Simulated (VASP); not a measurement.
A run of VASP 6.6.1:

File INCAR:

```
PREC = Accurate ; ENCUT = 600
EDIFF = 1E-6 ; ISMEAR = 0
SIGMA = 0.2 ; LREAL = F
LASPH = T ; NELM = 120
ALGO = Normal ; ISIF = 2
LWAVE = F ; LCHARG = T
GGA = PE ; LELF = T
LVHAR = T ; NBANDS = 24
GGA_COMPAT = F
```

The input KPOINTS:

```
regular mesh
0
Gamma
  5 5 3
```

File POSCAR:

```
NaAl2O3
1.0
    3.0527653545      0.0000000000      0.0000000000
    0.0000000000      3.0527653545      0.0000000000
    0.0000000000      0.0000000000      6.8188262699
Na Al O
1 2 3
Direct
    0.0000000000      0.0000000000      0.0000000000
    0.0000000000      0.5000000000      0.6666304141
    0.5000000000      0.0000000000      0.3333695859
    0.0000000000      0.5000000000      0.3862658049
    0.5000000000      0.0000000000      0.6137341951
    0.5000000000      0.5000000000      0.0000000000
```

Potentials or basis: VASP PAW PBE potentials, release 64 (Na_pv, Al, O).

The run is started by

```console
$ cat potpaw_PBE.64/Na_pv/POTCAR potpaw_PBE.64/Al/POTCAR potpaw_PBE.64/O/POTCAR > POTCAR
$ mpirun -np 1 vasp_std > vasp.out
```

Hardware: 1 thread of Intel(R) Xeon(R) Processor (Emerald Rapids), with other jobs on the host.

**Question.** How long does it take, and how much memory?

**Answer.** Wall time 17 s on 1 thread of Intel(R) Xeon(R) Processor (Emerald Rapids), with other jobs on the host, peak memory 0.18 GiB. Counts: scf iterations 14, k points 12.
